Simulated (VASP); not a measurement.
Write the native input for VASP 6.6.1 that does the following.

* Task: single point
* Functional: r2SCAN
* Potentials or basis: VASP PAW PBE potentials, release 64 (Se, Pt)
* Cutoff: 520 eV
* k mesh: 12 × 12 × 1
* Occupations: gaussian, width 0.1 eV
* Spin: no spin polarisation
* Dipole correction: yes
* Further INCAR settings: ALGO = Normal; EDIFF = 1e-07; NBANDS = 56

PtSe2, a slab with vacuum:

```
Se Pt
1.0
     3.75406    0.00000    0.00000
    -1.87703    3.25111    0.00000
     0.00000    0.00000   60.06134
Se Pt
8 4
Direct
  0.66667 0.33333 0.35653
  0.33333 0.66667 0.39963
  0.66667 0.33333 0.43807
  0.33333 0.66667 0.48100
  0.66667 0.33333 0.51900
  0.33333 0.66667 0.56193
  0.66667 0.33333 0.60037
  0.33333 0.66667 0.64347
  0.00000 0.00000 0.37836
  0.00000 0.00000 0.45953
  0.00000 0.00000 0.54047
  0.00000 0.00000 0.62164
```

The input as run:

POSCAR

```
PtSe2
1.0
    3.7540632127      0.0000000000      0.0000000000
   -1.8770316063      3.2511141096      0.0000000000
    0.0000000000      0.0000000000     60.0613416738
Se Pt
8 4
Direct
    0.6666666667      0.3333333333      0.3565263321
    0.3333333333      0.6666666667      0.3996315086
    0.6666666667      0.3333333333      0.4380673558
    0.3333333333      0.6666666667      0.4809991998
    0.6666666667      0.3333333333      0.5190008002
    0.3333333333      0.6666666667      0.5619326442
    0.6666666667      0.3333333333      0.6003684914
    0.3333333333      0.6666666667      0.6434736679
    0.0000000000      0.0000000000      0.3783553049
    0.0000000000      0.0000000000      0.4595325872
    0.0000000000      0.0000000000      0.5404674128
    0.0000000000      0.0000000000      0.6216446951
```

INCAR.step1

```
SYSTEM = PtSe2
  ALGO = Normal
  DIPOL = 0.5 0.5 0.500
  EDIFF = 1E-4
  ENCUT = 520
  GGA = PE
  IDIPOL = 3
  ISMEAR = 0
  KPAR = 4
  LASPH = .TRUE.
  LCHARG = .FALSE.
  LDIPOL = .TRUE.
  LREAL = .FALSE.
  LWAVE = .TRUE.
  NBANDS = 56
  NELM = 60
  PREC = Accurate
  SIGMA = 0.1
```

INCAR.step2

```
SYSTEM = PtSe2
  ALGO = Normal
  DIPOL = 0.5 0.5 0.500
  EDIFF = 1E-7
  ENCUT = 520
  IDIPOL = 3
  ISIF = 2
  ISMEAR = 0
  ISTART = 1
  KPAR = 4
  LASPH = .TRUE.
  LCHARG = .FALSE.
  LDIPOL = .TRUE.
  LMIXTAU = .TRUE.
  LREAL = .FALSE.
  LWAVE = .FALSE.
  METAGGA = R2SCAN
  NBANDS = 56
  NELM = 60
  PREC = Accurate
  SIGMA = 0.1
```

KPOINTS

```
k-points
0
G
  12 12 1
  0 0 0
```

Potentials or basis: VASP PAW PBE potentials, release 64 (Se, Pt).

Launch:

```sh
$ cat potpaw_PBE.64/Se/POTCAR potpaw_PBE.64/Pt/POTCAR > POTCAR
$ cp INCAR.step1 INCAR
$ mpirun -np 4 vasp_std > vasp.out
$ cp INCAR.step2 INCAR
$ mpirun -np 4 vasp_std > vasp.out
```

It gave:

```yaml
Largest_force: 0.278 eV/Å
Band_gap_on_the_k_mesh: zero (bands 44 and 45 overlap by 0.15 eV)
```

Caveat: the PAW data sets were made with another functional, which shifts forces and pressure a little; spin-orbit coupling is left out, which moves the levels of the heavy elements.

It took 69 min on 4 MPI ranks on Oxide Virtual Turin-like Processor, on a shared host, peak memory 1.2 GiB a rank.
